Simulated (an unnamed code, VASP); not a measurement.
## One calculation of BN, two programs

```
B N
1.0
     0.02864    1.79169    1.79169
     1.79169    0.02864    1.79169
     1.79169    1.79169    0.02864
B N
1 1
Cartesian
  0.0009 0.0009 0.0009
  0.9021 0.9021 0.9021
```

Change from the starting cell: strained cell.

Alike in both runs: functional LDA; k mesh 9 × 9 × 9; occupations gaussian, width 0.02 eV; no spin polarisation.

The unnamed code relaxed the structure, and its values are those at the end. VASP's run is a single point on that final structure, the one shown.

```csv
,VASP,unnamed code
version,VASP 6.6.1,unnamed code
potentials or method,"VASP PAW LDA potentials, release 64 (B_h, N_h)","scalar-relativistic, plane waves, PAW"
plane-wave cutoff (eV),1330,420
valence electrons in the cell,8,8
```

VASP gave:

* gap on the k mesh at the Fermi level (eV): 4.50
* least direct gap on the mesh (eV): 8.34
* pressure (GPa): 10.2
* rms of the force components (eV/Å): 0.004

Question: Which values does the unnamed code return?

Answer: gap on the k mesh at the Fermi level (eV): 4.50; least direct gap on the mesh (eV): 8.34; pressure (GPa): 9.1; rms of the force components (eV/Å): 0.000.

The unnamed code warns that its potentials were made for another functional, while VASP's fit it. LDA's correlation is that of Perdew and Zunger in VASP and of Perdew and Wang (1992) in the unnamed code. The unnamed code's warnings: stress scf threshold loose.

Run times:

- unnamed code: 1.1 s of wall time on 4 threads of an Intel Xeon 6975P-C (Granite Rapids), started by `dft run input.yaml --threads 4 --pin off --max-ram 10240MiB --backend cpu --events-out ev --progress --plain --runs-dir out`.

Each run was timed once on a shared host, so it is rough. The unnamed code's time covers its whole relaxation, of 4 steps. The unnamed code was a development build.
